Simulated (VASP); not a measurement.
**Ta3Bi2I3: single point with PBE**

Ta3Bi2I3:

```xyz
8
Lattice="6.4226 0.0000 0.0000 -3.2113 5.5621 0.0000 0.0000 0.0000 5.9937" Properties=species:S:1:pos:R:3 pbc="T T T"
Ta    3.2113    0.0000    2.9969
Ta   -1.6057    2.7811    2.9969
Ta    1.6057    2.7811    2.9969
Bi    0.0000    0.0000    2.9969
Bi    0.0000    0.0000    0.0000
I     3.2113    0.0000    0.0000
I    -1.6057    2.7811    0.0000
I     1.6057    2.7811    0.0000
```

The cell was generated, and may not be a known phase.

| Item | Value |
| --- | --- |
| Program | VASP 6.6.1 |
| Task | single point |
| Functional | PBE |
| Potentials or basis | VASP PAW PBE potentials, release 64 (Ta_pv, Bi_d, I) |
| Cutoff | 500 eV |
| k mesh | 2 × 2 × 2 |
| Occupations | gaussian, width 0.15 eV |
| Spin | no spin polarisation |

The pressure is 0.3 GPa and the band gap on the k mesh is zero (bands 42 and 43 overlap by 0.07 eV).

Stress tensor (GPa, compression positive):
```
0.24 0.00 0.00
0.00 0.24 0.00
0.00 0.00 0.33
```

Levels at points of the mesh, in eV from the Fermi level:
```
           k point  band 38  band 39  band 40  band 41  band 42  band 43  band 44  band 45  band 46  band 47
(0.00, 0.00, 0.00)    -1.17    -1.17    -1.09    -0.26    -0.03    -0.03     0.45     0.60     0.60     1.25
(0.50, 0.00, 0.00)    -0.84    -0.59    -0.44    -0.18    -0.06     0.16     0.19     0.28     0.31     0.31
(0.00, 0.00, 0.50)    -0.38    -0.38    -0.18    -0.12    -0.12    -0.10     0.36     1.14     1.54     1.54
(0.50, 0.00, 0.50)    -0.89    -0.65    -0.31    -0.19    -0.14     0.14     0.46     0.56     0.87     0.99
```

It took 110 s on 1 thread of Intel Xeon 8481C, on a shared host, peak memory 0.33 GiB.

Caveat: the k points lie up to 0.56 Å⁻¹ apart; spin-orbit coupling is left out, which moves the levels of the heavy elements.
